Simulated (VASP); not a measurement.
Here is a VASP 6.6.1 calculation.

File POSCAR:

```
BaO
1.0
    0.0000000000      2.7500000000      2.7500000000
    2.7500000000      0.0000000000      2.7500000000
    2.7500000000      2.7500000000      0.0000000000
Ba O
1 1
Direct
    0.0000000000      0.0000000000      0.0000000000
    0.5000000000      0.5000000000      0.5000000000
```

File INCAR.step1:

```
ALGO = Normal
EDIFF = 1E-5
ENCUT = 660
GGA = PE
GGA_COMPAT = False
ISMEAR = -1
LASPH = True
LCHARG = False
LREAL = False
LWAVE = True
NBANDS = 15
NELM = 120
PREC = Accurate
SIGMA = 0.05
```

File INCAR.step2:

```
ALGO = Normal
EDIFF = 1E-6
ENCUT = 660
GGA_COMPAT = False
ISIF = 2
ISMEAR = -1
ISTART = 1
LASPH = True
LCHARG = True
LELF = True
LMIXTAU = True
LREAL = False
LVHAR = True
LWAVE = False
METAGGA = R2SCAN
NBANDS = 15
NELM = 120
PREC = Accurate
SIGMA = 0.05
```

KPOINTS

```
k-points
0
Gamma
  8 8 8
```

Potentials or basis: VASP PAW PBE potentials, release 64 (Ba_sv, O).

Command:

```bash
$ cat potpaw_PBE.64/Ba_sv/POTCAR potpaw_PBE.64/O/POTCAR > POTCAR
$ cp INCAR.step1 INCAR
$ mpirun -np 1 vasp_std > vasp.out
$ cp INCAR.step2 INCAR
$ mpirun -np 1 vasp_std > vasp.out
```

(1) Estimate the band gap on the k mesh.

(2) What does it give for the pressure?

Results:

(1) 2.23 eV.

(2) 3.7 GPa.

Caveat: the cell stands under pressure; the PAW data sets were made with another functional, which shifts forces and pressure a little; spin-orbit coupling is left out, which moves the levels of the heavy elements.

Time and hardware: the r2SCAN single point behind this (2 atoms in its input) took 54 s on one MPI rank of Intel Xeon 6975P-C (Granite Rapids). The host was shared with other jobs.
